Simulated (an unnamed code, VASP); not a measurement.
One calculation of Mg3Zn2O5, two programs

The input INCAR:

```
ALGO = Normal
EDIFF = 1E-6
ENCUT = 520
GGA = PE
ISIF = 2
ISMEAR = 0
LASPH = T
LCHARG = F
LREAL = F
LWAVE = F
NBANDS = 41
NELM = 80
PREC = Accurate
SIGMA = 0.1
```

The input KPOINTS:

```
k-points
0
Gamma
  4 4 4
```

File POSCAR:

```
Mg3Zn2O5
1.0
    0.0000000000     -3.0307291222      0.0000000000
    3.0307291222      0.0000000000      0.0000000000
   -1.5153645611      1.5153645611     10.7206203508
Mg Zn O
3 2 5
Direct
    0.5995578377      0.5995578377      0.1991156754
    0.0000000000      0.0000000000      0.0000000000
    0.4004421623      0.4004421623      0.8008843246
    0.8003084748      0.8003084748      0.6006169496
    0.1996915252      0.1996915252      0.3993830504
    0.5000000000      0.5000000000      1.0000000000
    0.9015714542      0.9015714542      0.8031429084
    0.3011547952      0.3011547952      0.6023095904
    0.6988452048      0.6988452048      0.3976904096
    0.0984285458      0.0984285458      0.1968570916
```

Input for the unnamed code:

```yaml
crystal:
  lattice:
    - [0.0, -3.0307291222, 0.0]
    - [3.0307291222, 0.0, 0.0]
    - [-1.5153645611, 1.5153645611, 10.7206203508]
  atoms:
    - { symbol: Mg, position: [0.5995578377, 0.5995578377, 0.1991156754] }
    - { symbol: Mg, position: [0.0, 0.0, 0.0] }
    - { symbol: Mg, position: [0.4004421623, 0.4004421623, 0.8008843246] }
    - { symbol: Zn, position: [0.8003084748, 0.8003084748, 0.6006169496] }
    - { symbol: Zn, position: [0.1996915252, 0.1996915252, 0.3993830504] }
    - { symbol: O, position: [0.5, 0.5, 1.0] }
    - { symbol: O, position: [0.9015714542, 0.9015714542, 0.8031429084] }
    - { symbol: O, position: [0.3011547952, 0.3011547952, 0.6023095904] }
    - { symbol: O, position: [0.6988452048, 0.6988452048, 0.3976904096] }
    - { symbol: O, position: [0.0984285458, 0.0984285458, 0.1968570916] }
basis:
  ecutwfc: 420
kpoints:
  mp_grid: { grid: [4, 4, 4] }
hamiltonian:
  xc: pbe
scf:
  occupations: { method: gaussian, width: 0.1 }
  lower_state_search: "off"
output:
  forces: true
  stress: true
  eigenvalues: true
```

Alike in both runs: task single point; functional PBE; k mesh 4 × 4 × 4; occupations gaussian, width 0.1 eV; no spin polarisation.

|  | VASP | unnamed code |
| --- | --- | --- |
| version | VASP 6.6.1 | unnamed code |
| potentials or method | VASP PAW PBE potentials, release 64 (Mg, Zn, O) | scalar-relativistic, plane waves, PAW |
| plane-wave cutoff (eV) | 520 | 420 |
| valence electrons in the cell | 60 | 84 |

|  | VASP | unnamed code | unnamed code less VASP |
| --- | --- | --- | --- |
| gap on the k mesh at the Fermi level (eV) | 2.02 | 2.05 | +0.028 |
| least direct gap on the mesh (eV) | 2.88 | 2.90 | +0.019 |
| pressure (GPa) | 0.0 | 0.0 | +0.02 |
| traceless stress, the component that is largest in VASP (GPa) | -0.28 | -0.24 | +0.043 |
| rms of the force components (eV/Å) | 0.014 | 0.003 | -0.0110 |

Atom by atom the forces differ by 0.014 eV/Å (rms over components). VASP's potentials hold 60 valence electrons a cell and the unnamed code's 84, so a difference there can come from the potentials and not from the codes.

The k mesh is coarse, so the values compare programs but aren't converged.

Cost of the runs:

|  | unnamed code | VASP |
| --- | --- | --- |
| wall time | 2.9 s | not given |
| run on | 4 threads | 1 core |
| processor | Intel Xeon at 2.5 GHz (Skylake/Cascade Lake) | Intel Xeon 6975P-C (Granite Rapids) |
| launch command | `dft run input.yaml --threads 4 --pin off --max-ram 8192MiB --backend cpu --events-out ev --progress --plain --runs-dir out` | `mpirun -np 1 vasp_std > vasp.out` |

Each run was timed once on a host shared with other jobs, which can slow it. A run may also have computed things that aren't shown. The unnamed code was a development build. These times show the scale of the cost.
